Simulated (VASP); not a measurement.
# Rh (Fm-3m) in VASP: single point with PBE

Aim: the single point of Rh with PBE.

All numbers are computed with VASP 6.6.1; they aren't measurements. Logs are shortened: lines on timing, memory, paths and dates and some standing lists are left out, and cuts for length are marked.

**1. The cell of the first run**

It takes space group Fm-3m (No. 225, cubic). Conventional cell: a = 3.776 Å, b = 3.776 Å, c = 3.776 Å, α = 90.00°, β = 90.00°, γ = 90.00°. Within 3.5 Å of Rh (site symmetry m-3m) lie 12 Rh at 2.67 Å.

**2. Single point, PBE**

POSCAR

```
Rh
1.0
    0.0000000000      1.8879250000      1.8879250000
    1.8879250000      0.0000000000      1.8879250000
    1.8879250000      1.8879250000      0.0000000000
Rh
1
Direct
    0.0000000000      0.0000000000      0.0000000000
```

INCAR.step1

```
SYSTEM = Rh
PREC = Accurate ; ENCUT = 400
EDIFF = 1E-6 ; ISMEAR = -1
SIGMA = 0.1 ; LREAL = .FALSE.
LASPH = .TRUE. ; NELM = 120
ALGO = Normal ; ISIF = 2
LWAVE = .FALSE. ; LCHARG = .TRUE.
LMAXMIX = 4 ; GGA = PE
NBANDS = 14 ; GGA_COMPAT = .FALSE.
NEDOS = 2001 ; LORBIT = 11
```

KPOINTS.step1

```
regular mesh
0
G
  15 15 15
  0 0 0
```

INCAR.step2

```
SYSTEM = Rh
PREC = Accurate ; ENCUT = 400
EDIFF = 1E-6 ; ISMEAR = -5
SIGMA = 0.1 ; LREAL = .FALSE.
LASPH = .TRUE. ; NELM = 120
ALGO = Normal ; ISIF = 2
LWAVE = .FALSE. ; LCHARG = .FALSE.
LMAXMIX = 4 ; GGA = PE
LORBIT = 11 ; NEDOS = 1001
ICHARG = 11 ; GGA_COMPAT = .FALSE.
```

KPOINTS.step2

```
regular mesh
0
G
  23 23 23
  0 0 0
```

Potentials or basis: VASP PAW PBE potentials, release 64 (Rh_pv).

The run is started by

```
$ cat potpaw_PBE.64/Rh_pv/POTCAR > POTCAR
$ cp INCAR.step1 INCAR
$ cp KPOINTS.step1 KPOINTS
$ mpirun -np 1 vasp_std > vasp.out
$ cp INCAR.step2 INCAR
$ cp KPOINTS.step2 KPOINTS
$ mpirun -np 1 vasp_std > vasp.out
```

OUTCAR:

```text
SYSTEM = Rh
   PREC = Accurate
   ENCUT = 400
   EDIFF = 1E-6
   ISMEAR = -5
   LREAL = .FALSE.
   LASPH = .TRUE.
   NELM = 120
   ISIF = 2
   GGA = PE
   LORBIT = 11
   ICHARG = 11

 ion  position               nearest neighbor table
   1  0.000  0.000  0.000-

  LATTYP: Found a face centered cubic cell.
 ALAT       =     3.7758500000

  Lattice vectors:

 A1 = (   0.0000000000,   1.8879250000,   1.8879250000)
 A2 = (   1.8879250000,   0.0000000000,   1.8879250000)
 A3 = (   1.8879250000,   1.8879250000,   0.0000000000)

Analysis of symmetry for initial positions (statically):
=====================================================================
 Subroutine PRICEL returns:
 Original cell was already a primitive cell.

 Routine SETGRP: Setting up the symmetry group for a
 face centered cubic supercell.

 Subroutine GETGRP returns: Found 48 space group operations
 (whereof 48 operations were pure point group operations)
 out of a pool of 48 trial point group operations.

The static configuration has the point symmetry O_h .

Analysis of symmetry for dynamics (positions and initial velocities):
=====================================================================
 Subroutine PRICEL returns:
 Original cell was already a primitive cell.

 Routine SETGRP: Setting up the symmetry group for a
 face centered cubic supercell.

 Subroutine GETGRP returns: Found 48 space group operations
 (whereof 48 operations were pure point group operations)
 out of a pool of 48 trial point group operations.

The dynamic configuration has the point symmetry O_h .

 Subroutine INISYM returns: Found 48 space group operations
 (whereof 48 operations are pure point group operations),
 and found     1 'primitive' translations

----------------------------------------------------------------------------------------

                                     Primitive cell

  volume of cell :      13.4581

  direct lattice vectors                    reciprocal lattice vectors
     0.000000000  1.887925000  1.887925000    -0.264841029  0.264841029  0.264841029
     1.887925000  0.000000000  1.887925000     0.264841029 -0.264841029  0.264841029
     1.887925000  1.887925000  0.000000000     0.264841029  0.264841029 -0.264841029

  length of vectors
     2.669929140  2.669929140  2.669929140     0.458718118  0.458718118  0.458718118

  position of ions in fractional coordinates (direct lattice)
     0.000000000  0.000000000  0.000000000

  ion indices of the primitive-cell ions
   primitive index   ion index
                 1           1

----------------------------------------------------------------------------------------

 KPOINTS: regular mesh

Automatic generation of k-mesh.
 Grid dimensions read from file:
 generate k-points for:   23   23   23

 Generating k-lattice:

  Cartesian coordinates                     Fractional coordinates (reciprocal lattice)
    -0.011514827  0.011514827  0.011514827     0.043478261  0.000000000  0.000000000
     0.011514827 -0.011514827  0.011514827     0.000000000  0.043478261  0.000000000
     0.011514827  0.011514827 -0.011514827     0.000000000  0.000000000  0.043478261

  Length of vectors
     0.019944266  0.019944266  0.019944266

  Shift w.r.t. Gamma in fractional coordinates (k-lattice)
     0.000000000  0.000000000  0.000000000

 TETIRR: Found   1662 inequivalent tetrahedra from    73002

 Subroutine IBZKPT returns following result:
 ===========================================

 Found    364 irreducible k-points:

 Following reciprocal coordinates:
            Coordinates               Weight
  0.000000  0.000000  0.000000      1.000000
  0.043478  0.000000  0.000000      8.000000
  0.086957  0.000000  0.000000      8.000000
  0.130435  0.000000  0.000000      8.000000
  0.173913  0.000000  0.000000      8.000000
  0.217391  0.000000  0.000000      8.000000
[... 16 lines left out ...]
  0.478261  0.043478  0.000000     24.000000
 -0.478261  0.043478  0.000000     24.000000
 [... further k-points ...]
   k-points           NKPTS =    364   k-points in BZ     NKDIM =    364   number of bands    NBANDS=     11
   number of dos      NEDOS =   1001   number of ions     NIONS =      1
   total plane-waves  NPLWV =   5832
   dimension x,y,z NGX =    18 NGY =   18 NGZ =   18
   dimension x,y,z NGXF=    36 NGYF=   36 NGZF=   36
   ions per type =               1
   NGX,Y,Z   is equivalent  to a cutoff of  11.21, 11.21, 11.21 a.u.
   NGXF,Y,Z  is equivalent  to a cutoff of  22.42, 22.42, 22.42 a.u.
 SYSTEM =  Rh
   PREC   = accura    normal or accurate (medium, high low for compatibility)
   ISTART =      0    job   : 0-new  1-cont  2-samecut
   ICHARG =     11    charge: 1-file 2-atom 10-const
   ISPIN  =      1    spin polarized calculation?
   LNONCOLLINEAR =      F non collinear calculations
   LSORBIT =      F    spin-orbit coupling
   LASPH  =      T    aspherical Exc in radial PAW
   ENCUT  =  400.0 eV  29.40 Ry    5.42 a.u.   4.35  4.35  4.35*2*pi/ulx,y,z
   NELM   =    120;   NELMIN=  2; NELMDL=  0     # of ELM steps
   EDIFF  = 0.1E-05   stopping-criterion for ELM
   LREAL  =      F    real-space projection
   EDIFFG = 0.1E-04   stopping-criterion for IOM
   NSW    =      0    number of steps for IOM
   IBRION =     -1    ionic relax: 0-MD 1-quasi-New 2-CG
   NFREE  =      0    steps in history (QN), initial steepest desc. (CG)
   ISIF   =      2    stress and relaxation
   ISYM   =      2    0-nonsym 1-usesym 2-fastsym
   POTIM  = 0.5000    time-step for ionic-motion
   TEBEG  =    0.0;   TEEND  =   0.0 temperature during run
   PSTRESS=    0.0 pullay stress
   NELECT =      15.0000    total number of electrons
   NUPDOWN=      -1.0000    fix difference up-down
   EMIN   =  10.00;   EMAX   =-10.00  energy-range for DOS
   EFERMI =   0.00;   METHOD = LEGACY
   ISMEAR =    -5;   SIGMA  =   0.10  broadening in eV -4-tet -1-fermi 0-gaus
   EFERMI_NEDOS =   21; number of points for ismear=-14 and -15
   IALGO  =     38    algorithm
   IMIX   =      4    mixing-type and parameters
     AMIX     =   0.40;   BMIX     =  1.00
     AMIX_MAG =   1.60;   BMIX_MAG =  1.00
  volume/ion in A,a.u.               =      13.46        90.82
  Fermi-wavevector in a.u.,A,eV,Ry     =   1.697373  3.207569 39.199387  2.881074
  Thomas-Fermi vector in A             =   2.778066
   LORBIT       =     11    0 simple, 1 ext, 2 COOP (PROOUT), +10 PAW based schemes
   GGA     = PE    functional components
   LHFCALC =     F    Hartree Fock is set to
   AEXX    =    0.0000 exact exchange contribution
   IVDW    =     0    specifies the selected vdW correction
   LEPSILON=     F    determine dielectric tensor
   LRPA    =     F    only Hartree local field effects (RPA)
 non-spin polarized calculation
 Fermi weights with tetrahedron method with Bloechl corrections
  energy-cutoff  :      400.00
  volume of cell :       13.46
 maximum number of plane-waves:       259
 NGX is ok and might be reduce to    18

 number of electron      15.0000011 magnetization

 Free energy of the ion-electron system (eV)
  ---------------------------------------------------
  ext. energy  EPLUGINS =         0.00000000
  ---------------------------------------------------
  free energy    TOTEN  =        -7.23447739 eV

  energy without entropy =       -7.23447739  energy(sigma->0) =       -7.23447739

 E-fermi :  12.3005     XC(G=0): -14.1710

 val. band max:       12.4046523723   @ k =   0.4783   0.3913   0.0870
 cond. band min:      12.2546058086   @ k =   0.3478   0.0435   0.0000
 fundamental gap:     -0.1500465637
 Fermi energy:        12.3005491253

 k-point     1 :       0.0000    0.0000    0.0000
  band No.  band energies     occupation
      1     -34.1189      2.00000
      2     -34.1189      2.00000
      3     -34.1189      2.00000
      4       4.1819      2.00000
      5       9.1180      2.00000
      6       9.1180      2.00000
      7       9.1180      2.00000
      8      11.2750      2.00000
      9      11.2750      2.00000
     10      28.2813      0.00000
     11      32.7785      0.00000

 k-point     2 :       0.0435    0.0000    0.0000
  band No.  band energies     occupation
      1     -34.1341      2.00000
      2     -34.1209      2.00000
      3     -34.1209      2.00000
      4       4.2602      2.00000
      5       9.0821      2.00000
      6       9.1492      2.00000
      7       9.1492      2.00000
      8      11.2569      2.00000
      9      11.2569      2.00000
     10      28.3982      0.00000
     11      32.7810      0.00000

 k-point     3 :       0.0870    0.0000    0.0000
  band No.  band energies     occupation
      1     -34.1782      2.00000
      2     -34.1269      2.00000
      3     -34.1269      2.00000
      4       4.4890      2.00000
      5       8.9853      2.00000
      6       9.2359      2.00000
      7       9.2359      2.00000
      8      11.2114      2.00000
      9      11.2114      2.00000
     10      28.7271      0.00000
     11      32.3853      0.00000

 k-point     4 :       0.1304    0.0000    0.0000
  band No.  band energies     occupation
      1     -34.2475      2.00000
      2     -34.1362      2.00000
      3     -34.1362      2.00000
      4       4.8473      2.00000
      5       8.8612      2.00000
      6       9.3546      2.00000
      7       9.3546      2.00000
      8      11.1669      2.00000
      9      11.1669      2.00000
     10      29.1970      0.00000
     11      31.1382      0.00000
[... 239 lines left out ...]
 k-point    22 :       0.4348    0.0435    0.0000
  band No.  band energies     occupation
      1     -34.8557      2.00000
      2     -34.2277      2.00000
      3     -34.2260      2.00000
      4       6.1201      2.00000
      5       9.0419      2.00000
      6       9.1681      2.00000
      7      11.5352      2.00463
      8      12.7779      0.00000
      9      13.1691      0.00000
     10      22.3041      0.00000
     11      28.1976      0.00000

 k-point    23 :       0.4783    0.0435    0.0000
  band No.  band energies     occupation
      1     -34.8923      2.00000
      2     -34.2340      2.00000
      3     -34.2304      2.00000
      4       6.0719      2.00000
      5       8.9905      2.00000
      6       9.1069      2.00000
      7      11.9760      1.98960
      8      12.8903      0.00000
      9      13.6687      0.00000
     10      21.4110      0.00000
     11      27.9601      0.00000

 k-point    24 :      -0.4783    0.0435    0.0000
  band No.  band energies     occupation
      1     -34.9014      2.00000
      2     -34.2375      2.00000
      3     -34.2290      2.00000
      4       6.0594      2.00000
      5       8.9832      2.00000
      6       9.0851      2.00000
      7      12.1160      1.83299
      8      12.8676      0.00000
      9      13.8484      0.00000
     10      21.1579      0.00000
     11      27.8999      0.00000

 [... further k-points ...]

------------------------ aborting loop because EDIFF is reached ----------------------------------------

  FORCE on cell =-STRESS in cart. coord.  units (eV):
  Direction    XX          YY          ZZ          XY          YZ          ZX
  --------------------------------------------------------------------------------------
  -------------------------------------------------------------------------------------
  Total        0.8855194      0.8855194      0.8855194      0.0000000      0.0000000      0.0000000
  in kB      105.4203561    105.4203561    105.4203561      0.0000000      0.0000000      0.0000000
  external PRESSURE =     105.4203561 kB  Pullay stress =       0.0000000 kB

 VOLUME and BASIS-vectors are now :
 -----------------------------------------------------------------------------
  energy-cutoff  :      400.00
  volume of cell :       13.46
      direct lattice vectors                 reciprocal lattice vectors
     0.000000000  1.887925000  1.887925000    -0.264841029  0.264841029  0.264841029
     1.887925000  0.000000000  1.887925000     0.264841029 -0.264841029  0.264841029
     1.887925000  1.887925000  0.000000000     0.264841029  0.264841029 -0.264841029

 POSITION                                       TOTAL-FORCE (eV/Angst)
 -----------------------------------------------------------------------------------
      0.00000      0.00000      0.00000         0.000000      0.000000      0.000000
 -----------------------------------------------------------------------------------
    total drift:                                0.000000     -0.000000     -0.000000

  FREE ENERGIE OF THE ION-ELECTRON SYSTEM (eV)
  ---------------------------------------------------
  free  energy   TOTEN  =        -7.2344773919 eV

  energy  without entropy=       -7.2344773919  energy(sigma->0) =       -7.23447739

 total charge

# of ion       s       p       d       tot
------------------------------------------
    1        0.422   6.316   7.089  13.828
```

Wall time 28 s (1 thread of Intel Xeon 8481C, shared host); peak memory 0.15 GiB.

What came out:

```
Valence electrons inside the program's atomic spheres : Rh 13.83
```
